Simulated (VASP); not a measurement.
# Si4As7 (a cell with a defect) in VASP: single point with r2SCAN

Aim: the single point of Si4As7 (a cell with a defect) with r2SCAN.

Everything below comes from runs of VASP 6.6.1. Logs are shortened: lines on timing, memory, paths and dates and some standing lists are left out, and cuts for length are marked.

## 1. The cell of the first run

The cell holds a defect, 11 atoms: a = 6.048 Å, b = 5.967 Å, c = 6.010 Å, α = 89.31°, β = 90.15°, γ = 89.72°.

## 2. Single point, r2SCAN

POSCAR reads:

```
Si4As7
1.0
    6.0483350000      0.0146270000     -0.0081140000
    0.0146270000      5.9668640000      0.0359420000
   -0.0081140000      0.0359420000      6.0097530000
Si As
4 7
Direct
    0.0092300000      0.9719670000      0.0050090000
    0.4780750000      0.9949160000      0.4941030000
    0.5137290000      0.4967180000      0.9953880000
    0.0065550000      0.5024060000      0.5068530000
    0.3705870000      0.3884990000      0.3860520000
    0.1188170000      0.6253640000      0.8871160000
    0.8720550000      0.0977460000      0.5954070000
    0.6163570000      0.6156480000      0.6194860000
    0.8730370000      0.3857410000      0.1255680000
    0.1126260000      0.8482370000      0.3694750000
    0.3935390000      0.1072300000      0.8803290000
```

INCAR.step1 reads:

```
SYSTEM = Si4As7
PREC = Accurate
ENCUT = 440
ISMEAR = -1
SIGMA = 0.1
LREAL = .FALSE.
LASPH = .TRUE.
NELM = 120
NBANDS = 36
GGA = PE
ALGO = Normal
EDIFF = 1E-5
LWAVE = .TRUE.
LCHARG = .FALSE.
GGA_COMPAT = .FALSE.
```

INCAR.step2 reads:

```
SYSTEM = Si4As7
PREC = Accurate
ENCUT = 440
EDIFF = 1E-6
ISMEAR = -1
SIGMA = 0.1
LREAL = .FALSE.
LASPH = .TRUE.
NELM = 120
ALGO = Normal
ISIF = 2
LWAVE = .FALSE.
LCHARG = .TRUE.
METAGGA = R2SCAN
LMIXTAU = .TRUE.
LELF = .TRUE.
LVHAR = .TRUE.
NBANDS = 36
ISTART = 1
GGA_COMPAT = .FALSE.
```

KPOINTS reads:

```
Automatic mesh
0
Gamma
  3 3 3
  0 0 0.5
```

Potentials or basis: VASP PAW PBE potentials, release 64 (Si, As).

Started as:

```sh
> cat potpaw_PBE.64/Si/POTCAR potpaw_PBE.64/As/POTCAR > POTCAR
> cp INCAR.step1 INCAR
> mpirun -np 1 vasp_std > vasp.out
> cp INCAR.step2 INCAR
> mpirun -np 1 vasp_std > vasp.out
```

OUTCAR:

```text
SYSTEM = Si4As7
   PREC = Accurate
   ENCUT = 440
   EDIFF = 1E-6
   ISMEAR = -1
   LREAL = .FALSE.
   LASPH = .TRUE.
   NELM = 120
   ISIF = 2
   METAGGA = R2SCAN
   ISTART = 1

 ion  position               nearest neighbor table
   1  0.009  0.972  0.005-   6 2.29  10 2.38  11 2.57   7 2.69   9 2.71
   2  0.478  0.995  0.494-  11 2.48  10 2.50   5 2.51   8 2.52   7 2.54
   3  0.514  0.497  0.995-   9 2.40   8 2.44  11 2.54   5 2.58   6 2.58
   4  0.007  0.502  0.507-  10 2.31   5 2.42   6 2.50   9 2.53   8 2.55   7 2.60
   5  0.371  0.388  0.386-   4 2.42   8 2.46   2 2.51   3 2.58
   6  0.119  0.625  0.887-   1 2.29   4 2.50   9 2.51   3 2.58
   7  0.872  0.098  0.595-  10 2.49   2 2.54   4 2.60   1 2.69
   8  0.616  0.616  0.619-   3 2.44   5 2.46   2 2.52   4 2.55
   9  0.873  0.386  0.126-   3 2.40   6 2.51   4 2.53   1 2.71
  10  0.113  0.848  0.369-   4 2.31   1 2.38   7 2.49   2 2.50
  11  0.394  0.107  0.880-   2 2.48   3 2.54   1 2.57

  LATTYP: Found a triclinic cell.
 ALAT       =     5.9669901769
 B/A-ratio  =     1.4277940762
 C/A-ratio  =     1.0136363476
 COS(alpha) =     0.0015164253
 COS(beta)  =     0.0048615207
 COS(gamma) =     0.7088463724

  Lattice vectors:

 A1 = (   0.0146270000,   5.9668640000,   0.0359420000)
 A2 = (   0.0065130000,   6.0028060000,   6.0456950000)
 A3 = (   6.0483350000,   0.0146270000,  -0.0081140000)

Analysis of symmetry for initial positions (statically):
=====================================================================
 Subroutine PRICEL returns:
 Original cell was already a primitive cell.

 Routine SETGRP: Setting up the symmetry group for a
 triclinic supercell.

 Subroutine GETGRP returns: Found  1 space group operations
 (whereof  1 operations were pure point group operations)
 out of a pool of  2 trial point group operations.

The static configuration has the point symmetry C_1 .

Analysis of symmetry for dynamics (positions and initial velocities):
=====================================================================
 Subroutine PRICEL returns:
 Original cell was already a primitive cell.

 Routine SETGRP: Setting up the symmetry group for a
 triclinic supercell.

 Subroutine GETGRP returns: Found  1 space group operations
 (whereof  1 operations were pure point group operations)
 out of a pool of  2 trial point group operations.

The dynamic configuration has the point symmetry C_1 .

 Subroutine INISYM returns: Found  1 space group operations
 (whereof  1 operations are pure point group operations),
 and found     1 'primitive' translations

----------------------------------------------------------------------------------------

                                     Primitive cell

  volume of cell :     216.8800

  direct lattice vectors                    reciprocal lattice vectors
     6.048335000  0.014627000 -0.008114000     0.165336044 -0.000406659  0.000225659
     0.014627000  5.966864000  0.035942000    -0.000406659  0.167599261 -0.001002895
    -0.008114000  0.035942000  6.009753000     0.000225659 -0.001002895  0.166402492

  length of vectors
     6.048358129  5.966990177  6.009865954     0.165336698  0.167602754  0.166405667

  position of ions in fractional coordinates (direct lattice)
     0.009230000  0.971967000  0.005009000
     0.478075000  0.994916000  0.494103000
     0.513729000  0.496718000  0.995388000
     0.006555000  0.502406000  0.506853000
     0.370587000  0.388499000  0.386052000
     0.118817000  0.625364000  0.887116000
     0.872055000  0.097746000  0.595407000
     0.616357000  0.615648000  0.619486000
     0.873037000  0.385741000  0.125568000
     0.112626000  0.848237000  0.369475000
     0.393539000  0.107230000  0.880329000

  ion indices of the primitive-cell ions
   primitive index   ion index
                 1           1
                 2           2
                 3           3
                 4           4
                 5           5
                 6           6
                 7           7
                 8           8
                 9           9
                10          10
                11          11

----------------------------------------------------------------------------------------

 KPOINTS: Automatic mesh

Automatic generation of k-mesh.
 Grid dimensions read from file:
 generate k-points for:    3    3    3

 Generating k-lattice:

  Cartesian coordinates                     Fractional coordinates (reciprocal lattice)
     0.055112015 -0.000135553  0.000075220     0.333333333 -0.000000000  0.000000000
    -0.000135553  0.055866420 -0.000334298    -0.000000000  0.333333333  0.000000000
     0.000075220 -0.000334298  0.055467497    -0.000000000 -0.000000000  0.333333333

  Length of vectors
     0.055112233  0.055867585  0.055468556

  Shift w.r.t. Gamma in fractional coordinates (k-lattice)
     0.000000000  0.000000000  0.500000000

 Subroutine IBZKPT returns following result:
 ===========================================

 Found     14 irreducible k-points:

 Following reciprocal coordinates:
            Coordinates               Weight
  0.000000  0.000000  0.166667      2.000000
  0.333333 -0.000000  0.166667      2.000000
 -0.333333  0.000000  0.166667      2.000000
 -0.000000  0.333333  0.166667      2.000000
  0.333333  0.333333  0.166667      2.000000
 -0.333333  0.333333  0.166667      2.000000
  0.000000 -0.333333  0.166667      2.000000
  0.333333 -0.333333  0.166667      2.000000
 -0.333333 -0.333333  0.166667      2.000000
 -0.000000  0.000000  0.500000      1.000000
  0.333333  0.000000  0.500000      2.000000
 -0.000000  0.333333  0.500000      2.000000
  0.333333  0.333333  0.500000      2.000000
 -0.333333  0.333333  0.500000      2.000000
   k-points           NKPTS =     14   k-points in BZ     NKDIM =     14   number of bands    NBANDS=     36
   number of dos      NEDOS =    301   number of ions     NIONS =     11
   total plane-waves  NPLWV =  74088
   dimension x,y,z NGX =    42 NGY =   42 NGZ =   42
   dimension x,y,z NGXF=    84 NGYF=   84 NGZF=   84
   ions per type =               4   7
   NGX,Y,Z   is equivalent  to a cutoff of  11.54, 11.70, 11.62 a.u.
   NGXF,Y,Z  is equivalent  to a cutoff of  23.09, 23.40, 23.24 a.u.
 SYSTEM =  Si4As7
   PREC   = accura    normal or accurate (medium, high low for compatibility)
   ISTART =      1    job   : 0-new  1-cont  2-samecut
   ICHARG =      0    charge: 1-file 2-atom 10-const
   ISPIN  =      1    spin polarized calculation?
   LNONCOLLINEAR =      F non collinear calculations
   LSORBIT =      F    spin-orbit coupling
   LASPH  =      T    aspherical Exc in radial PAW
   ENCUT  =  440.0 eV  32.34 Ry    5.69 a.u.  10.34 10.21 10.28*2*pi/ulx,y,z
   NELM   =    120;   NELMIN=  2; NELMDL=  0     # of ELM steps
   EDIFF  = 0.1E-05   stopping-criterion for ELM
   LREAL  =      F    real-space projection
   EDIFFG = 0.1E-04   stopping-criterion for IOM
   NSW    =      0    number of steps for IOM
   IBRION =     -1    ionic relax: 0-MD 1-quasi-New 2-CG
   NFREE  =      0    steps in history (QN), initial steepest desc. (CG)
   ISIF   =      2    stress and relaxation
   ISYM   =      2    0-nonsym 1-usesym 2-fastsym
   POTIM  = 0.5000    time-step for ionic-motion
   TEBEG  =    0.0;   TEEND  =   0.0 temperature during run
   PSTRESS=    0.0 pullay stress
   NELECT =      51.0000    total number of electrons
   NUPDOWN=      -1.0000    fix difference up-down
   EMIN   =  10.00;   EMAX   =-10.00  energy-range for DOS
   EFERMI =   0.00;   METHOD = LEGACY
   ISMEAR =    -1;   SIGMA  =   0.10  broadening in eV -4-tet -1-fermi 0-gaus
   EFERMI_NEDOS =   21; number of points for ismear=-14 and -15
   IALGO  =     38    algorithm
   IMIX   =      4    mixing-type and parameters
     AMIX     =   0.40;   BMIX     =  1.00
     AMIX_MAG =   1.60;   BMIX_MAG =  1.00
  volume/ion in A,a.u.               =      19.72       133.05
  Fermi-wavevector in a.u.,A,eV,Ry     =   1.010474  1.909518 13.892326  1.021057
  Thomas-Fermi vector in A             =   2.143465
   LORBIT       =      0    0 simple, 1 ext, 2 COOP (PROOUT), +10 PAW based schemes
   METAGGA = R2SCAN    functional components
   LHFCALC =     F    Hartree Fock is set to
   AEXX    =    0.0000 exact exchange contribution
   IVDW    =     0    specifies the selected vdW correction
   LEPSILON=     F    determine dielectric tensor
   LRPA    =     F    only Hartree local field effects (RPA)
 non-spin polarized calculation
  energy-cutoff  :      440.00
  volume of cell :      216.88
 maximum number of plane-waves:      4561
 NGX is ok and might be reduce to    42
   NGX = 21   NGY = 21   NGZ = 21

 number of electron      51.0000000 magnetization

 Free energy of the ion-electron system (eV)
  ---------------------------------------------------
  ext. energy  EPLUGINS =         0.00000000
  ---------------------------------------------------
  free energy    TOTEN  =      -135.19605209 eV

  energy without entropy =     -135.07499376  energy(sigma->0) =     -135.13552292

 E-fermi :   6.1434     XC(G=0): -10.5248

 val. band max:        6.0830630647   @ k =  -0.3333   0.3333   0.5000
 cond. band min:       6.1613746885   @ k =  -0.3333   0.3333   0.1667
 fundamental gap:      0.0783116238
 Fermi energy:         6.1434383530

 k-point     1 :       0.0000    0.0000    0.1667
  band No.  band energies     occupation
      1      -9.2855      2.00000
      2      -7.0719      2.00000
      3      -6.6622      2.00000
      4      -5.7049      2.00000
      5      -5.4007      2.00000
      6      -5.1294      2.00000
[... 28 lines left out ...]
     35      10.5154      0.00000
     36      10.6310      0.00000
[... 476 lines left out ...]
      6      -5.7887      2.00000
[... 28 lines left out ...]
     35       9.8150      0.00000
     36      10.0749      0.00000

------------------------ aborting loop because EDIFF is reached ----------------------------------------

  FORCE on cell =-STRESS in cart. coord.  units (eV):
  Direction    XX          YY          ZZ          XY          YZ          ZX
  --------------------------------------------------------------------------------------
  -------------------------------------------------------------------------------------
  Total       -0.2279640      4.1492654      1.5732672     -2.4071408     -1.7964866      0.3354923
  in kB       -1.6840587     30.6522400     11.6223375    -17.7824870    -13.2713465      2.4784121
  external PRESSURE =      13.5301730 kB  Pullay stress =       0.0000000 kB

 VOLUME and BASIS-vectors are now :
 -----------------------------------------------------------------------------
  energy-cutoff  :      440.00
  volume of cell :      216.88
      direct lattice vectors                 reciprocal lattice vectors
     6.048335000  0.014627000 -0.008114000     0.165336044 -0.000406659  0.000225659
     0.014627000  5.966864000  0.035942000    -0.000406659  0.167599261 -0.001002895
    -0.008114000  0.035942000  6.009753000     0.000225659 -0.001002895  0.166402492

 POSITION                                       TOTAL-FORCE (eV/Angst)
 -----------------------------------------------------------------------------------
      0.07000      5.79991      0.06496         0.323528      2.015057     -1.034682
      2.90210      5.96128      3.00132         0.262715      0.410934      0.939647
      3.10639      3.00714      5.99572        -1.140742     -0.883375     -0.136331
      0.04288      3.01610      3.06407        -1.001911     -1.274645      0.381153
      2.24398      2.33742      2.33103         0.883541     -0.129622     -0.282470
      0.72059      3.76508      5.35286        -0.007929     -1.698391     -0.261813
      5.27108      0.61739      3.57469         0.142015      0.219094      0.249202
      3.73191      3.70477      3.74008        -0.164860      0.018852     -0.546039
      5.28504      2.31895      0.76141         0.704480     -0.182010     -0.373654
      0.69061      5.07624      2.25003         0.015532      1.934835      0.352510
      2.37468      0.67722      5.29122        -0.016370     -0.430730      0.712478
 -----------------------------------------------------------------------------------
    total drift:                                0.000089      0.000056     -0.000114

  FREE ENERGIE OF THE ION-ELECTRON SYSTEM (eV)
  ---------------------------------------------------
  free  energy   TOTEN  =      -135.1960520928 eV

  energy  without entropy=     -135.0749937566  energy(sigma->0) =     -135.13552292
```

Run time: 7 min. Hardware: 1 thread of Intel Xeon 8481C, shared host; peak memory 0.31 GiB.

Results:

- Free energy: -135.1961 eV
- Pressure: 1.4 GPa
- Largest force: 2.288 eV/Å
- Band gap on the k mesh: zero (an odd number of electrons rules out a gap without spin polarisation)

Forces on the atoms (eV/Å):
```
Si   0.324  2.015 -1.035
Si   0.263  0.411  0.940
Si  -1.141 -0.883 -0.136
Si  -1.002 -1.275  0.381
As   0.884 -0.130 -0.282
As  -0.008 -1.698 -0.262
As   0.142  0.219  0.249
As  -0.165  0.019 -0.546
As   0.704 -0.182 -0.374
As   0.016  1.935  0.353
As  -0.016 -0.431  0.712
```

Levels at points of the mesh, in eV from the Fermi level:
| k point | band 23 | band 24 | band 25 | band 26 | band 27 | band 28 |
| --- | --- | --- | --- | --- | --- | --- |
| (0.00, 0.00, 0.50) | -1.49 | -1.24 | 0.09 | 0.25 | 0.90 | 1.29 |

Caveat: the PAW data sets were made with another functional, which shifts forces and pressure a little; an odd number of electrons without spin polarisation forces a metal; a magnetic or distorted state may lie lower.

The gap in the log of VASP goes by the Fermi energy; the results here count the filled bands.